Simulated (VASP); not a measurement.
Wanted: the native input for a VASP 6.6.1 run.

| Quantity | Value |
| --- | --- |
| Task | relaxation of cell and atoms |
| Functional | PBE |
| Potentials or basis | VASP PAW PBE potentials, release 64 (Al, Cu) |
| Cutoff | 600 eV |
| k mesh | 6 × 6 × 4 |
| Occupations | gaussian, width 0.1 eV |
| Spin | no spin polarisation |
| Dipole correction | no |
| Further INCAR settings | ALGO = Normal; EDIFF = 1e-07; IBRION = 2; EDIFFG = -0.04; NSW = 90; ISIF = 3 |

The structure of Al4Cu lies in POSCAR:

```
Al4Cu
1.0
    4.5229694700      0.0000000000      0.0000000000
   -2.2614847300      3.9170064600      0.0000000000
    0.0000000000      0.0000000000      4.0768164500
Al Cu
4 1
Direct
    0.6666666700      0.3333333300      0.5000000000
    0.1492243700      0.8507756300      0.5000000000
    0.1492243700      0.2984487500      0.5000000000
    0.7015512500      0.8507756300      0.5000000000
    0.6666666700      0.3333333300      0.0000000000
```

The cell was generated, and may not be a known phase.

One way to write it, as run:

INCAR

```
PREC = Accurate ; ENCUT = 600
EDIFF = 1E-7 ; ISMEAR = 0
SIGMA = 0.1 ; LREAL = False
LASPH = True ; NELM = 80
ALGO = Normal ; ISIF = 3
LWAVE = False ; LCHARG = False
GGA = PE ; IBRION = 2
NSW = 90 ; EDIFFG = -0.04
```

KPOINTS

```
Automatic mesh
0
Gamma
  6 6 4
```

Potentials or basis: VASP PAW PBE potentials, release 64 (Al, Cu).

Launch:

```sh
$ cat potpaw_PBE.64/Al/POTCAR potpaw_PBE.64/Cu/POTCAR > POTCAR
$ mpirun -np 1 vasp_std > vasp.out
```

It gave:

```
Relaxed volume                        : 23.08 Å³/atom
Relaxed cell                          : a = 5.359 Å, b = 5.359 Å, c = 4.640 Å, α = 90.00°, β = 90.00°, γ = 120.00°
Space group after relaxing (to 0.1 Å) : P6/mmm (No. 191)
Energy gained by relaxing             : 1609.3 meV/atom
Ionic steps                           : 11
Pressure after relaxing               : 0.1 GPa
Largest force after relaxing          : 0.016 eV/Å
Band gap on the k mesh                : zero (an odd number of electrons rules out a gap without spin polarisation)
```

Caveat: the k points lie up to 0.34 Å⁻¹ apart in the final cell, too coarse for converged energies and pressures of a metal; the volume moved by over 15 % at a fixed basis, so the end points are rough.

Wall time 3.2 min on 1 thread of Intel(R) Xeon(R) 6975P-C (Granite Rapids), on a shared host, peak memory 0.22 GiB.
